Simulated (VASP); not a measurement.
Set up this calculation in VASP 6.6.1, as the native input.

```yaml
Task: single point
Functional: r2SCAN
Potentials_or_basis: VASP PAW PBE potentials, release 64 (Ba_sv, Ti_sv, O)
Cutoff: 520 eV
k_mesh: 8 × 8 × 8
Occupations: gaussian, width 0.05 eV
Spin: no spin polarisation
Dipole_correction: no
Further_INCAR_settings: ALGO = Normal; EDIFF = 1e-06; NBANDS = 28
```

BaTiO3:

```
Ba Ti O
1.0
     3.99397    0.00000    0.00000
     0.00000    3.99397    0.00000
     0.00000    0.00000    3.99410
Ba Ti O
1 1 3
Cartesian
  0.0000 0.0000 0.0000
  1.9970 1.9970 1.9971
  2.0235 1.9705 0.0000
  2.0235 -0.0265 1.9971
  0.0265 1.9705 1.9971
```

This cell differs from its parent crystal: all O atoms moved +0.037 Å, as atom 3 along Cartesian [1 -1 0].

The input as run:

POSCAR

```
BaTiO3
1.0
    3.9939696187      0.0000000000      0.0000000000
    0.0000000000      3.9939696187      0.0000000000
    0.0000000000      0.0000000000      3.9941038410
Ba Ti O
1 1 3
Direct
    0.0000000000      0.0000000000      0.0000000000
    0.5000000000      0.5000000000      0.5000000000
    0.5066391352      0.4933608648      0.0000000000
    0.5066391352     -0.0066391352      0.5000000000
    0.0066391352      0.4933608648      0.5000000000
```

INCAR.step1

```
PREC     = Accurate       # precision mode
ENCUT    = 520            # plane-wave cutoff, eV
ISMEAR   = 0              # smearing method
SIGMA    = 0.05           # smearing width, eV
LREAL    = F              # projectors in reciprocal space
LASPH    = T              # aspherical terms in the spheres
NELM     = 100            # most SCF steps
NBANDS   = 28             # bands
GGA      = PE             # functional
ALGO     = Normal         # electronic algorithm
EDIFF    = 1E-4           # SCF threshold, eV
LWAVE    = T              # write WAVECAR
LCHARG   = F              # write CHGCAR
```

INCAR.step2

```
PREC     = Accurate       # precision mode
ENCUT    = 520            # plane-wave cutoff, eV
EDIFF    = 1E-6           # SCF threshold, eV
ISMEAR   = 0              # smearing method
SIGMA    = 0.05           # smearing width, eV
LREAL    = F              # projectors in reciprocal space
LASPH    = T              # aspherical terms in the spheres
NELM     = 100            # most SCF steps
ALGO     = Normal         # electronic algorithm
ISIF     = 2              # what is computed and relaxed
LWAVE    = F              # write WAVECAR
LCHARG   = F              # write CHGCAR
METAGGA  = R2SCAN         # meta-GGA
LMIXTAU  = T            
NBANDS   = 28             # bands
ISTART   = 1
```

KPOINTS

```
Automatic mesh
0
Gamma
  8 8 8
```

Potentials or basis: VASP PAW PBE potentials, release 64 (Ba_sv, Ti_sv, O).

Command:

```bash
$ cat potpaw_PBE.64/Ba_sv/POTCAR potpaw_PBE.64/Ti_sv/POTCAR potpaw_PBE.64/O/POTCAR > POTCAR
$ cp INCAR.step1 INCAR
$ mpirun -np 1 vasp_std > vasp.out
$ cp INCAR.step2 INCAR
$ mpirun -np 1 vasp_std > vasp.out
```

It gave:

```yaml
Pressure: 2.1 GPa
Largest_force: 0.135 eV/Å
Band_gap_on_the_k_mesh: 2.17 eV (least direct gap 2.33 eV)
```

Caveat: the cell differs from its parent crystal (all O atoms moved +0.037 Å, as atom 3 along Cartesian [1 -1 0]); the PAW data sets were made with another functional, which shifts forces and pressure a little; spin-orbit coupling is left out, which moves the levels of the heavy elements.

Run time: 9.3 min on 1 thread of Oxide Virtual Turin-like Processor, with other jobs on the host, peak memory 0.27 GiB.
